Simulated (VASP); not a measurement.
## BiSe4: single point with PBE

Crystal: BiSe4.

```xyz
5
Lattice="5.9424 0.0000 0.0000 0.0000 5.9424 0.0000 0.0000 0.0000 4.0975" Properties=species:S:1:pos:R:3 pbc="T T T"
Bi    0.0000    0.0000    3.2563
Se    4.2900    4.2900    1.1460
Se    1.6524    1.6524    1.1460
Se    1.6524    4.2900    1.1460
Se    4.2900    1.6524    1.1460
```

The cell was generated, and may not be a known phase.

```json
{
 "Program": "VASP 6.6.1",
 "Task": "single point",
 "Functional": "PBE",
 "Potentials or basis": "VASP PAW PBE potentials, release 64 (Bi_d, Se)",
 "Cutoff": "500 eV",
 "k mesh": "3 × 3 × 4",
 "Occupations": "gaussian, width 0.2 eV",
 "Spin": "no spin polarisation"
}
```

```
Pressure               : 0.0 GPa
Largest force          : 0.009 eV/Å
Band gap on the k mesh : zero (an odd number of electrons rules out a gap without spin polarisation)
```

Forces in eV/Å, atoms in the order of the input:
```
Bi   0.000  0.000 -0.009
Se  -0.003 -0.003  0.002
Se   0.003  0.003  0.002
Se   0.003 -0.003  0.002
Se  -0.003  0.003  0.002
```

Stress tensor (GPa, compression positive):
```
 0.07  0.00  0.00
 0.00  0.07  0.00
 0.00  0.00 -0.19
```

Levels at points of the mesh, in eV from the Fermi level:
| k point | band 15 | band 16 | band 17 | band 18 | band 19 | band 20 | band 21 | band 22 | band 23 | band 24 |
| --- | --- | --- | --- | --- | --- | --- | --- | --- | --- | --- |
| (0.00, 0.00, 0.00) | -3.32 | -1.09 | -1.09 | 0.34 | 0.98 | 0.98 | 1.62 | 2.30 | 2.30 | 2.93 |
| (0.00, 0.00, 0.50) | -3.56 | -3.56 | -3.32 | -0.82 | 0.99 | 1.81 | 1.81 | 1.93 | 1.93 | 2.98 |

Wall time 27 s on 1 thread of Intel Xeon 8481C, on a shared host, peak memory 0.25 GiB.

Caveat: the k points lie up to 0.38 Å⁻¹ apart, too coarse for converged energies and pressures of a metal; spin-orbit coupling is left out, which moves the levels of the heavy elements; an odd number of electrons without spin polarisation forces a metal; a magnetic or distorted state may lie lower.
